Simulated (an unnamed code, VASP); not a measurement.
# Two plane-wave programs on Co

```xyz
4
Lattice="2.3903 0.0000 0.0000 -1.1952 2.0701 0.0000 0.0000 0.0000 7.7809" Properties=species:S:1:pos:R:3 pbc="T T T"
Co    1.1952    2.0701    0.0000
Co    1.1952    2.0701    3.8905
Co    0.0000    1.3801    1.9452
Co    1.1952    0.6900    5.8357
```

Alike in both runs: functional LDA; k mesh 14 × 14 × 4; occupations fermi-dirac, width 0.1 eV; no spin polarisation.

The unnamed code relaxed the structure, and its values are those at the end. VASP's run is a single point on that final structure, the one shown.

```csv
,VASP,unnamed code
version,VASP 6.6.1,unnamed code
potentials or method,"VASP PAW LDA potentials, release 64 (Co), cutoff 520 eV","plane waves (420 eV) with PAW, scalar-relativistic"
valence electrons in the cell,36,68
```

|  | VASP | unnamed code | unnamed code less VASP |
| --- | --- | --- | --- |
| pressure (GPa) | -0.9 | 0.0 | +0.89 |

LDA's correlation is that of Perdew and Zunger in VASP and of Perdew and Wang (1992) in the unnamed code. VASP's potentials hold 36 valence electrons a cell and the unnamed code's 68, so a difference there can come from the potentials and not from the codes.
